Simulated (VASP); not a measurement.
# Al3InAs4 (P-4m2) in VASP: notebook, part 2 of 2

VASP 6.6.1.

**4. Relaxation of cell and atoms, PBE**

This run uses another cell than the first one, of 21.42 Å³/atom.

INCAR

```
SYSTEM = Al3InAs4
PREC = Accurate ; ENCUT = 600
EDIFF = 1E-6 ; ISMEAR = -1
SIGMA = 0.02 ; LREAL = .FALSE.
LASPH = .TRUE. ; NELM = 60
ALGO = Normal ; ISIF = 3
LWAVE = .FALSE. ; LCHARG = .FALSE.
GGA = PE ; IBRION = 2
NSW = 80 ; EDIFFG = -0.005
```

KPOINTS

```
Automatic mesh
0
G
  6 6 2
  0 0 0
```

POSCAR

```
Al3InAs4
1.0
    3.9273893791      0.0000000000      0.0000000000
    0.0000000000      3.9273893791      0.0000000000
    0.0000000000      0.0000000000     11.1083346493
Al As In
3 4 1
Direct
    0.0000000000      0.0000000000      0.7500000000
    0.5000000000      0.5000000000      0.0000000000
    0.0000000000      0.0000000000      0.2500000000
    0.0000000000      0.5000000000      0.8750000000
    0.5000000000      0.0000000000      0.1250000000
    0.0000000000      0.5000000000      0.3750000000
    0.5000000000      0.0000000000      0.6250000000
    0.5000000000      0.5000000000      0.5000000000
```

Potentials or basis: VASP PAW PBE potentials, release 64 (Al, As, In_d).

Run with:

```bash
> cat potpaw_PBE.64/Al/POTCAR potpaw_PBE.64/As/POTCAR potpaw_PBE.64/In_d/POTCAR > POTCAR
> mpirun -np 1 vasp_std > vasp.out
```

OUTCAR:

```text
SYSTEM = Al3InAs4
   PREC = Accurate
   ENCUT = 600
   EDIFF = 1E-6
   ISMEAR = -1
   LREAL = .FALSE.
   LASPH = .TRUE.
   NELM = 60
   ISIF = 3
   GGA = PE
   IBRION = 2
   NSW = 80
   EDIFFG = -0.005

 ion  position               nearest neighbor table
   1  0.000  0.000  0.750-   4 2.41   7 2.41   4 2.41   7 2.41
   2  0.500  0.500  0.000-   4 2.41   5 2.41   5 2.41   4 2.41
   3  0.000  0.000  0.250-   5 2.41   6 2.41   6 2.41   5 2.41
   4  0.000  0.500  0.875-   1 2.41   2 2.41   1 2.41   2 2.41
   5  0.500  0.000  0.125-   2 2.41   3 2.41   2 2.41   3 2.41
   6  0.000  0.500  0.375-   3 2.41   8 2.41   3 2.41   8 2.41
   7  0.500  0.000  0.625-   1 2.41   8 2.41   8 2.41   1 2.41
   8  0.500  0.500  0.500-   6 2.41   7 2.41   7 2.41   6 2.41

  LATTYP: Found a simple tetragonal cell.
 ALAT       =     3.9273893791
 C/A-ratio  =     2.8284271247

  Lattice vectors:

 A1 = (   3.9273893791,   0.0000000000,   0.0000000000)
 A2 = (   0.0000000000,   3.9273893791,   0.0000000000)
 A3 = (   0.0000000000,   0.0000000000,  11.1083346493)

Analysis of symmetry for initial positions (statically):
=====================================================================
 Subroutine PRICEL returns:
 Original cell was already a primitive cell.

 Routine SETGRP: Setting up the symmetry group for a
 simple tetragonal supercell.

 Subroutine GETGRP returns: Found  8 space group operations
 (whereof  8 operations were pure point group operations)
 out of a pool of 16 trial point group operations.

The static configuration has the point symmetry D_2d.

Analysis of symmetry for dynamics (positions and initial velocities):
=====================================================================
 Subroutine PRICEL returns:
 Original cell was already a primitive cell.

 Routine SETGRP: Setting up the symmetry group for a
 simple tetragonal supercell.

 Subroutine GETGRP returns: Found  8 space group operations
 (whereof  8 operations were pure point group operations)
 out of a pool of 16 trial point group operations.

The dynamic configuration has the point symmetry D_2d.

 Subroutine INISYM returns: Found  8 space group operations
 (whereof  8 operations are pure point group operations),
 and found     1 'primitive' translations

----------------------------------------------------------------------------------------

                                     Primitive cell

  volume of cell :     171.3393

  direct lattice vectors                    reciprocal lattice vectors
     3.927389379  0.000000000  0.000000000     0.254622067  0.000000000  0.000000000
     0.000000000  3.927389379  0.000000000     0.000000000  0.254622067  0.000000000
     0.000000000  0.000000000 11.108334649     0.000000000  0.000000000  0.090022495

  length of vectors
     3.927389379  3.927389379 11.108334649     0.254622067  0.254622067  0.090022495

  position of ions in fractional coordinates (direct lattice)
     0.000000000  0.000000000  0.750000000
     0.500000000  0.500000000  0.000000000
     0.000000000  0.000000000  0.250000000
     0.000000000  0.500000000  0.875000000
     0.500000000  0.000000000  0.125000000
     0.000000000  0.500000000  0.375000000
     0.500000000  0.000000000  0.625000000
     0.500000000  0.500000000  0.500000000

  ion indices of the primitive-cell ions
   primitive index   ion index
                 1           1
                 2           2
                 3           3
                 4           4
                 5           5
                 6           6
                 7           7
                 8           8

[... 27 lines left out ...]
            Coordinates               Weight
  0.000000  0.000000  0.000000      1.000000
  0.166667  0.000000  0.000000      4.000000
  0.333333  0.000000  0.000000      4.000000
  0.500000  0.000000  0.000000      2.000000
  0.166667  0.166667  0.000000      4.000000
  0.333333  0.166667  0.000000      8.000000
[... 12 lines left out ...]
  0.500000  0.333333  0.500000      4.000000
  0.500000  0.500000  0.500000      1.000000
   k-points           NKPTS =     20   k-points in BZ     NKDIM =     20   number of bands    NBANDS=     26
   number of dos      NEDOS =    301   number of ions     NIONS =      8
   total plane-waves  NPLWV =  92160
   dimension x,y,z NGX =    32 NGY =   32 NGZ =   90
   dimension x,y,z NGXF=    64 NGYF=   64 NGZF=  180
   ions per type =               3   4   1
   NGX,Y,Z   is equivalent  to a cutoff of  13.55, 13.55, 13.47 a.u.
   NGXF,Y,Z  is equivalent  to a cutoff of  27.09, 27.09, 26.94 a.u.
 SYSTEM =  Al3InAs4
   PREC   = accura    normal or accurate (medium, high low for compatibility)
   ISTART =      0    job   : 0-new  1-cont  2-samecut
   ICHARG =      2    charge: 1-file 2-atom 10-const
   ISPIN  =      1    spin polarized calculation?
   LNONCOLLINEAR =      F non collinear calculations
   LSORBIT =      F    spin-orbit coupling
   LASPH  =      T    aspherical Exc in radial PAW
   ENCUT  =  600.0 eV  44.10 Ry    6.64 a.u.   7.84  7.84 22.19*2*pi/ulx,y,z
   NELM   =     60;   NELMIN=  2; NELMDL= -5     # of ELM steps
   EDIFF  = 0.1E-05   stopping-criterion for ELM
   LREAL  =      F    real-space projection
   EDIFFG = -.5E-02   stopping-criterion for IOM
   NSW    =     80    number of steps for IOM
   IBRION =      2    ionic relax: 0-MD 1-quasi-New 2-CG
   NFREE  =      1    steps in history (QN), initial steepest desc. (CG)
   ISIF   =      3    stress and relaxation
   ISYM   =      2    0-nonsym 1-usesym 2-fastsym
   POTIM  = 0.5000    time-step for ionic-motion
   TEBEG  =    0.0;   TEEND  =   0.0 temperature during run
   PSTRESS=    0.0 pullay stress
   NELECT =      42.0000    total number of electrons
   NUPDOWN=      -1.0000    fix difference up-down
   EMIN   =  10.00;   EMAX   =-10.00  energy-range for DOS
   EFERMI =   0.00;   METHOD = LEGACY
   ISMEAR =    -1;   SIGMA  =   0.02  broadening in eV -4-tet -1-fermi 0-gaus
   EFERMI_NEDOS =   21; number of points for ismear=-14 and -15
   IALGO  =     38    algorithm
   IMIX   =      4    mixing-type and parameters
     AMIX     =   0.40;   BMIX     =  1.00
     AMIX_MAG =   1.60;   BMIX_MAG =  1.00
  volume/ion in A,a.u.               =      21.42       144.53
  Fermi-wavevector in a.u.,A,eV,Ry     =   1.024564  1.936145 14.282455  1.049731
  Thomas-Fermi vector in A             =   2.158357
   LORBIT       =      0    0 simple, 1 ext, 2 COOP (PROOUT), +10 PAW based schemes
   GGA     = PE    functional components
   LHFCALC =     F    Hartree Fock is set to
   AEXX    =    0.0000 exact exchange contribution
   IVDW    =     0    specifies the selected vdW correction
   LEPSILON=     F    determine dielectric tensor
   LRPA    =     F    only Hartree local field effects (RPA)
 conjugate gradient relaxation of ions
 non-spin polarized calculation
  energy-cutoff  :      600.00
  volume of cell :      171.34
 maximum number of plane-waves:      5772
 NGX is ok and might be reduce to    32
   NGX = 15   NGY = 15   NGZ = 45

--------------------------------------- Ionic step        1  -------------------------------------------

 number of electron      41.9999996 magnetization

 Free energy of the ion-electron system (eV)
  ---------------------------------------------------
  ext. energy  EPLUGINS =         0.00000000
  ---------------------------------------------------
  free energy    TOTEN  =       -34.33480366 eV

  energy without entropy =      -34.33480366  energy(sigma->0) =      -34.33480366

 E-fermi :   5.6194     XC(G=0):  -9.5154

 val. band max:        5.1901689575   @ k =   0.0000   0.0000   0.0000
 cond. band min:       6.4038008189   @ k =   0.5000   0.5000   0.0000
 fundamental gap:      1.2136318614
 Fermi energy:         5.6194371087

 k-point     1 :       0.0000    0.0000    0.0000
  band No.  band energies     occupation
      1      -9.6968      2.00000
      2      -9.3773      2.00000
      3      -9.3773      2.00000
      4      -9.2505      2.00000
      5      -9.1754      2.00000
      6      -7.5338      2.00000
[... 688 lines left out ...]
  FREE ENERGIE OF THE ION-ELECTRON SYSTEM (eV)
  ---------------------------------------------------
  free  energy   TOTEN  =       -35.6473955371 eV

  energy  without entropy=      -35.6473955371  energy(sigma->0) =      -35.64739554

[... ionic steps 4 to 9 ...]

--------------------------------------- Ionic step       10  -------------------------------------------

 number of electron      41.9999987 magnetization

------------------------ aborting loop because EDIFF is reached ----------------------------------------
[... 79 lines left out ...]
--------------------------------------- Ionic step       12  -------------------------------------------

 number of electron      41.9999988 magnetization

 Free energy of the ion-electron system (eV)
  ---------------------------------------------------
  ext. energy  EPLUGINS =         0.00000000
  ---------------------------------------------------
  free energy    TOTEN  =       -35.76388591 eV

  energy without entropy =      -35.76388591  energy(sigma->0) =      -35.76388591

 E-fermi :   4.1892     XC(G=0):  -8.8994

 val. band max:        3.7723784785   @ k =   0.0000   0.0000   0.0000
 cond. band min:       4.7999254715   @ k =   0.0000   0.0000   0.0000
 fundamental gap:      1.0275469930
 Fermi energy:         4.1892367242

 k-point     1 :       0.0000    0.0000    0.0000
  band No.  band energies     occupation
      1     -10.4375      2.00000
      2     -10.2942      2.00000
      3     -10.2942      2.00000
      4     -10.2319      2.00000
      5     -10.2253      2.00000
      6      -7.9199      2.00000
[... 604 lines left out ...]
  FREE ENERGIE OF THE ION-ELECTRON SYSTEM (eV)
  ---------------------------------------------------
  free  energy   TOTEN  =       -35.7638859052 eV

  energy  without entropy=      -35.7638859052  energy(sigma->0) =      -35.76388591

 reached required accuracy - stopping structural energy minimisation
```

Wall time 11 min (1 thread of Intel Xeon Platinum 8488C (Sapphire Rapids), shared host); peak memory 0.36 GiB.

What came out:

- Free energy: -35.7639 eV
- Relaxed volume: 24.92 Å³/atom
- Relaxed cell: a = 4.130 Å, b = 4.130 Å, c = 11.686 Å, α = 90.00°, β = 90.00°, γ = 90.00°
- Space group after relaxing (to 0.1 Å): P-4m2 (No. 115)
- Energy gained by relaxing: 178.6 meV/atom
- Ionic steps: 12
- Pressure after relaxing: 0.0 GPa
- Band gap on the k mesh: 1.03 eV

Forces on the atoms (eV/Å):
```
Al   0.000  0.000 -0.002
Al   0.000  0.000  0.000
Al   0.000  0.000  0.002
As   0.000  0.000  0.001
As   0.000  0.000 -0.001
As   0.000  0.000  0.002
As   0.000  0.000 -0.002
In   0.000  0.000  0.000
```

Step by step:
```tsv
step	energy change (eV)	largest force (eV/Å)	pressure (GPa)	volume (Å³)
1	0.0000	2.3261	14.20	171.34
2	-0.9289	0.4900	-5.32	222.85
3	-1.3126	0.6596	-0.51	201.81
4	-1.3124	0.6823	-0.32	201.17
5	-1.3599	0.4227	-0.06	200.01
6	-1.3986	0.2892	0.58	197.63
7	-1.4184	0.2244	-0.28	200.27
8	-1.4193	0.2123	-0.50	200.99
9	-1.4287	0.0632	0.03	199.26
10	-1.4287	0.0524	0.06	199.14
11	-1.4291	0.0082	-0.02	199.41
12	-1.4291	0.0023	-0.01	199.37
```

Final structure:
```xyz
8
Lattice="4.1305 0.0000 0.0000 0.0000 4.1305 0.0000 0.0000 0.0000 11.6857" Properties=species:S:1:pos:R:3 pbc="T T T"
Al    0.0000    0.0000    8.8716
Al    2.0652    2.0652    0.0000
Al    0.0000    0.0000    2.8141
As    0.0000    2.0652   10.2789
As    2.0652    0.0000    1.4068
As    0.0000    2.0652    4.1979
As    2.0652    0.0000    7.4878
In    2.0652    2.0652    5.8429
```

Caveat: the volume moved by over 15 % at a fixed basis, so the end points are rough; spin-orbit coupling is left out, which moves the levels of the heavy elements. A k mesh can miss the band edges.

**5. Overview**

| task | cell | cutoff (eV) | gap on the mesh (eV) | pressure (GPa) |
| --- | --- | --- | --- | --- |
| single point | a = 4.087, b = 4.087, c = 11.571 Å, 8 atoms, atomic positions A | 520 | 1.24 | 2.1 |
| single point | a = 4.127, b = 4.127, c = 11.679 Å, 8 atoms, atomic positions B | 520 | 1.04 | 0.1 |
| relaxation of cell and atoms | relaxed from a = 3.927, b = 3.927, c = 11.108 Å, 8 atoms, atomic positions C | 600 | 1.03 | 0.0 |

Alike in all rows: level PBE; potentials or basis VASP PAW PBE potentials, release 64 (Al, As, In_d); no spin polarisation; k mesh 6 × 6 × 2; smearing fermi-dirac 0.02 eV.

Caveats: spin-orbit coupling is left out, which moves the levels of the heavy elements; the volume moved by over 15 % at a fixed basis, so the end points are rough (at least some runs).

Total energies depend on the potentials used, so only differences within one code and one set of settings carry meaning.
